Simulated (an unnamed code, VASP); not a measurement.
## Ir in VASP and in the unnamed code

File INCAR:

```
PREC = Accurate ; ENCUT = 500
EDIFF = 1E-6 ; ISMEAR = 0
SIGMA = 0.15 ; LREAL = F
LASPH = T ; NELM = 120
ALGO = Normal ; ISIF = 2
LWAVE = F ; LCHARG = T
LELF = T ; LVHAR = T
NBANDS = 14 ; GGA_COMPAT = F
```

File KPOINTS:

```
regular mesh
0
Gamma
  22 22 22
```

POSCAR

```
Ir
1.0
    0.0000000000      2.2813749792      1.4354411369
    2.2813749792      0.0000000000      1.4354411369
    2.2813749792      2.2813749792      0.0000000000
Ir
1
Direct
    0.0000000000      0.0000000000      0.0000000000
```

Input for the unnamed code:

```yaml
crystal:
  lattice:
    - [0.0, 2.2813749792, 1.4354411369]
    - [2.2813749792, 0.0, 1.4354411369]
    - [2.2813749792, 2.2813749792, 0.0]
  atoms:
    - { symbol: Ir, position: [0.0, 0.0, 0.0] }
basis:
  ecutwfc: 420
kpoints:
  mp_grid: { grid: [22, 22, 22] }
hamiltonian:
  xc: lda
  pseudopotentials: { kind: paw, paw: { folder: soft_1 } }
scf:
  occupations: { method: gaussian, width: 0.15 }
output:
  forces: true
  stress: true
  eigenvalues: true
```

Alike in both runs: task single point; functional LDA; k mesh 22 × 22 × 22; occupations gaussian, width 0.15 eV; no spin polarisation.

|  | VASP | unnamed code |
| --- | --- | --- |
| version | VASP 6.6.1 | unnamed code |
| potentials or method | VASP PAW LDA potentials, release 64 (Ir_sv_GW), cutoff 500 eV | scalar-relativistic, plane waves, PAW |
| valence electrons in the cell | 17 | 17 |

```csv
,VASP,unnamed code,unnamed code less VASP
gap on the k mesh at the Fermi level (eV),none,none,-
pressure (GPa),-18.0,-16.2,+1.81
"traceless stress, the component that is largest in VASP (GPa)",-21.79,-22.07,-0.274
```

LDA's correlation is that of Perdew and Zunger in VASP and of Perdew and Wang (1992) in the unnamed code. A gap of «none» marks a metal or a gap that the smearing closes.

Spin-orbit coupling is off throughout.

Run times:

|  | VASP | unnamed code |
| --- | --- | --- |
| wall time | not given | 9.1 s |
| run on | 1 core | 1 thread |
| processor | Intel Xeon 6975P-C (Granite Rapids) | Intel Xeon Platinum 8223CL (Skylake/Cascade Lake) |
| launch command | `mpirun -np 1 vasp_std > vasp.out` | `dft run input.yaml --threads 1 --pin off --max-ram 2048MiB --backend cpu --events-out ev --progress --plain --runs-dir out` |

Each run was timed once on a shared host, so it is rough. A time includes anything else that the run computed. The unnamed code was a development build. These times show the scale of the cost.
